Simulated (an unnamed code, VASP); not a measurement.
Two plane-wave programs on LaYN2

```xyz
8
Lattice="3.9164 0.0000 0.0000 0.0000 3.9164 0.0000 0.0000 0.0000 8.6392" Properties=species:S:1:pos:R:3 pbc="T T T"
La    1.9582    0.0000    5.5536
La    0.0000    1.9582    3.0855
Y     1.9582    1.9582    0.0000
Y     0.0000    0.0000    0.0000
N     0.0000    1.9582    6.9091
N     1.9582    0.0000    3.1775
N     1.9582    0.0000    1.7301
N     0.0000    1.9582    5.4617
```

Change from the starting cell: species swapped into the ScCoC2 type (P4/nmm, No. 129).

Alike in both runs: functional PBE; k mesh 4 × 4 × 2; occupations gaussian, width 0.1 eV; no spin polarisation.

The unnamed code relaxed the structure, and its values are those at the end. VASP's run is a single point on that final structure, the one shown.

```csv
,VASP,unnamed code
version,VASP 6.6.1,unnamed code
potentials or method,"VASP PAW PBE potentials, release 64 (La, Y_sv, N_h)","scalar-relativistic, plane waves, PAW"
plane-wave cutoff (eV),1330,420
valence electrons in the cell,64,64
```

The unnamed code gave:

```
gap on the k mesh at the Fermi level (eV) : none
pressure (GPa)                            : 0.3
rms of the force components (eV/Å)        : 0.001
```

Estimate VASP's values.

gap on the k mesh at the Fermi level (eV): none; pressure (GPa): 0.2; rms of the force components (eV/Å): 0.009.

A gap of «none» marks a metal or a gap that the smearing closes.

The k mesh is coarse, so the values compare programs but aren't converged. Spin-orbit coupling is off throughout.

How long it took:

|  | unnamed code | VASP |
| --- | --- | --- |
| wall time | 15 s | not given |
| run on | 1 thread | 1 core |
| processor | AMD EPYC 9R45 (Zen 5) | Intel Xeon Platinum 8259CL (Skylake/Cascade Lake) |
| launch command | `dft run input.yaml --threads 1 --pin off --max-ram 2560MiB --backend cpu --events-out ev --progress --plain --runs-dir out` | `mpirun -np 1 vasp_std > vasp.out` |

Each time is that of a single run on a host shared with other jobs, which can slow it. The unnamed code's time covers its whole relaxation, of 8 steps. The unnamed code was a development build. These times show the scale of the cost.
